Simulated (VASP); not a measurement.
# BiMo3 (Fm-3m) in VASP: single point with PBE

Aim: the single point of BiMo3 with PBE.

Everything below comes from runs of VASP 6.6.1. Logs are shortened: lines on timing, memory, paths and dates and some standing lists are left out, and cuts for length are marked.

## 1. The cell of the first run

The structure is cubic, space group Fm-3m (No. 225). Conventional cell: a = 6.560 Å, b = 6.560 Å, c = 6.560 Å, α = 90.00°, β = 90.00°, γ = 90.00°. Bi (site symmetry m-3m) has 14 Mo at 2.84 to 3.28 Å within 3.7 Å. Within 3.7 Å of Mo (site symmetry -43m) lie 4 Bi at 2.84 Å and 10 Mo at 2.84 to 3.28 Å. Within 3.7 Å of Mo (site symmetry m-3m) lie 8 Mo at 2.84 Å and 6 Bi at 3.28 Å.

The cell was generated, and may not be a known phase.

## 2. Single point, PBE

Contents of INCAR:

```
PREC = Accurate
ENCUT = 500
EDIFF = 1E-6
ISMEAR = 0
SIGMA = 0.2
LREAL = False
LASPH = True
NELM = 120
ALGO = Normal
ISIF = 2
LWAVE = False
LCHARG = True
GGA = PE
LELF = True
LVHAR = True
NBANDS = 36
GGA_COMPAT = False
```

Contents of KPOINTS:

```
Automatic mesh
0
Gamma
  5 5 5
```

Contents of POSCAR:

```
BiMo3
1.0
    0.0000000000      3.2800102128      3.2800102128
    3.2800102128      0.0000000000      3.2800102128
    3.2800102128      3.2800102128      0.0000000000
Bi Mo
1 3
Direct
    0.5000000000      0.5000000000      0.5000000000
    0.7500000000      0.7500000000      0.7500000000
    0.2500000000      0.2500000000      0.2500000000
    0.0000000000      0.0000000000      0.0000000000
```

Potentials or basis: VASP PAW PBE potentials, release 64 (Bi_d, Mo_sv).

Command:

```sh
> cat potpaw_PBE.64/Bi_d/POTCAR potpaw_PBE.64/Mo_sv/POTCAR > POTCAR
> mpirun -np 1 vasp_std > vasp.out
```

OUTCAR:

```text
PREC = Accurate
   ENCUT = 500
   EDIFF = 1E-6
   ISMEAR = 0
   LREAL = False
   LASPH = True
   NELM = 120
   ISIF = 2
   GGA = PE

 ion  position               nearest neighbor table
   1  0.500  0.500  0.500-   3 2.84   3 2.84   3 2.84   2 2.84   2 2.84   2 2.84   3 2.84   2 2.84
                             4 3.28   4 3.28   4 3.28   4 3.28   4 3.28   4 3.28
   2  0.750  0.750  0.750-   1 2.84   1 2.84   1 2.84   4 2.84   4 2.84   4 2.84   4 2.84   1 2.84
                             3 3.28   3 3.28   3 3.28   3 3.28   3 3.28   3 3.28
   3  0.250  0.250  0.250-   4 2.84   4 2.84   4 2.84   1 2.84   1 2.84   1 2.84   4 2.84   1 2.84
                             2 3.28   2 3.28   2 3.28   2 3.28   2 3.28   2 3.28
   4  0.000  0.000  0.000-   2 2.84   2 2.84   2 2.84   3 2.84   3 2.84   3 2.84   3 2.84   2 2.84
                             1 3.28   1 3.28   1 3.28   1 3.28   1 3.28   1 3.28

  LATTYP: Found a face centered cubic cell.
 ALAT       =     6.5600204256

  Lattice vectors:

 A1 = (   0.0000000000,   3.2800102128,   3.2800102128)
 A2 = (   3.2800102128,   0.0000000000,   3.2800102128)
 A3 = (   3.2800102128,   3.2800102128,   0.0000000000)

Analysis of symmetry for initial positions (statically):
=====================================================================
 Subroutine PRICEL returns:
 Original cell was already a primitive cell.

 Routine SETGRP: Setting up the symmetry group for a
 face centered cubic supercell.

 Subroutine GETGRP returns: Found 48 space group operations
 (whereof 48 operations were pure point group operations)
 out of a pool of 48 trial point group operations.

The static configuration has the point symmetry O_h .

Analysis of symmetry for dynamics (positions and initial velocities):
=====================================================================
 Subroutine PRICEL returns:
 Original cell was already a primitive cell.

 Routine SETGRP: Setting up the symmetry group for a
 face centered cubic supercell.

 Subroutine GETGRP returns: Found 48 space group operations
 (whereof 48 operations were pure point group operations)
 out of a pool of 48 trial point group operations.

The dynamic configuration has the point symmetry O_h .

 Subroutine INISYM returns: Found 48 space group operations
 (whereof 48 operations are pure point group operations),
 and found     1 'primitive' translations

----------------------------------------------------------------------------------------

                                     Primitive cell
[... 80 lines left out ...]
   EDIFF  = 0.1E-05   stopping-criterion for ELM
   LREAL  =      F    real-space projection
   EDIFFG = 0.1E-04   stopping-criterion for IOM
   NSW    =      0    number of steps for IOM
   IBRION =     -1    ionic relax: 0-MD 1-quasi-New 2-CG
   NFREE  =      0    steps in history (QN), initial steepest desc. (CG)
   ISIF   =      2    stress and relaxation
   ISYM   =      2    0-nonsym 1-usesym 2-fastsym
   POTIM  = 0.5000    time-step for ionic-motion
   TEBEG  =    0.0;   TEEND  =   0.0 temperature during run
   PSTRESS=    0.0 pullay stress
   NELECT =      57.0000    total number of electrons
   NUPDOWN=      -1.0000    fix difference up-down
   EMIN   =  10.00;   EMAX   =-10.00  energy-range for DOS
   EFERMI =   0.00;   METHOD = LEGACY
   ISMEAR =     0;   SIGMA  =   0.20  broadening in eV -4-tet -1-fermi 0-gaus
   EFERMI_NEDOS =   21; number of points for ismear=-14 and -15
   IALGO  =     38    algorithm
   IMIX   =      4    mixing-type and parameters
     AMIX     =   0.40;   BMIX     =  1.00
     AMIX_MAG =   1.60;   BMIX_MAG =  1.00
  volume/ion in A,a.u.               =      17.64       119.07
  Fermi-wavevector in a.u.,A,eV,Ry     =   1.524572  2.881023 31.624288  2.324320
  Thomas-Fermi vector in A             =   2.632861
   LORBIT       =      0    0 simple, 1 ext, 2 COOP (PROOUT), +10 PAW based schemes
   GGA     = PE    functional components
   LHFCALC =     F    Hartree Fock is set to
   AEXX    =    0.0000 exact exchange contribution
   IVDW    =     0    specifies the selected vdW correction
   LEPSILON=     F    determine dielectric tensor
   LRPA    =     F    only Hartree local field effects (RPA)
 non-spin polarized calculation
 Gauss-broadening in eV      SIGMA  =   0.20
  energy-cutoff  :      500.00
  volume of cell :       70.58
 maximum number of plane-waves:      1807
 NGX is ok and might be reduce to    36

 number of electron      56.9999990 magnetization

 Free energy of the ion-electron system (eV)
  ---------------------------------------------------
  ext. energy  EPLUGINS =         0.00000000
  ---------------------------------------------------
  free energy    TOTEN  =       -34.12549380 eV

  energy without entropy =      -34.01582625  energy(sigma->0) =      -34.07066002

 E-fermi :  12.3030     XC(G=0): -12.8398

 val. band max:       12.2923822530   @ k =   0.2000   0.2000   0.0000
 cond. band min:      12.3040710638   @ k =  -0.4000   0.4000   0.2000
 fundamental gap:      0.0116888108
 Fermi energy:        12.3029594524

 k-point     1 :       0.0000    0.0000    0.0000
  band No.  band energies     occupation
      1     -48.9840      2.00000
      2     -48.4242      2.00000
      3     -48.4058      2.00000
      4     -23.1381      2.00000
      5     -23.1381      2.00000
      6     -23.1381      2.00000
[... 379 lines left out ...]
     35      14.6134      0.00000
     36      15.0848      0.00000

------------------------ aborting loop because EDIFF is reached ----------------------------------------

  FORCE on cell =-STRESS in cart. coord.  units (eV):
  Direction    XX          YY          ZZ          XY          YZ          ZX
  --------------------------------------------------------------------------------------
  -------------------------------------------------------------------------------------
  Total        0.2381675      0.2381675      0.2381675     -0.0000000      0.0000000     -0.0000000
  in kB        5.4067659      5.4067659      5.4067659     -0.0000000      0.0000000     -0.0000000
  external PRESSURE =       5.4067659 kB  Pullay stress =       0.0000000 kB

 VOLUME and BASIS-vectors are now :
 -----------------------------------------------------------------------------
  energy-cutoff  :      500.00
  volume of cell :       70.58
      direct lattice vectors                 reciprocal lattice vectors
     0.000000000  3.280010213  3.280010213    -0.152438550  0.152438550  0.152438550
     3.280010213  0.000000000  3.280010213     0.152438550 -0.152438550  0.152438550
     3.280010213  3.280010213  0.000000000     0.152438550  0.152438550 -0.152438550

 POSITION                                       TOTAL-FORCE (eV/Angst)
 -----------------------------------------------------------------------------------
      3.28001      3.28001      3.28001         0.000000      0.000000      0.000000
      4.92002      4.92002      4.92002        -0.000000     -0.000000      0.000000
      1.64001      1.64001      1.64001         0.000000      0.000000     -0.000000
      0.00000      0.00000      0.00000         0.000000      0.000000      0.000000
 -----------------------------------------------------------------------------------
    total drift:                                0.000000      0.000000      0.000000

  FREE ENERGIE OF THE ION-ELECTRON SYSTEM (eV)
  ---------------------------------------------------
  free  energy   TOTEN  =       -34.1254937968 eV

  energy  without entropy=      -34.0158262452  energy(sigma->0) =      -34.07066002
```

It took 31 s on 1 thread of Intel Xeon (Emerald Rapids), shared host; peak memory 0.2 GiB.

What came out:

* Free energy: -34.1255 eV
* Pressure: 0.5 GPa
* Band gap on the k mesh: zero (an odd number of electrons rules out a gap without spin polarisation)

Caveat: spin-orbit coupling is left out, which moves the levels of the heavy elements.
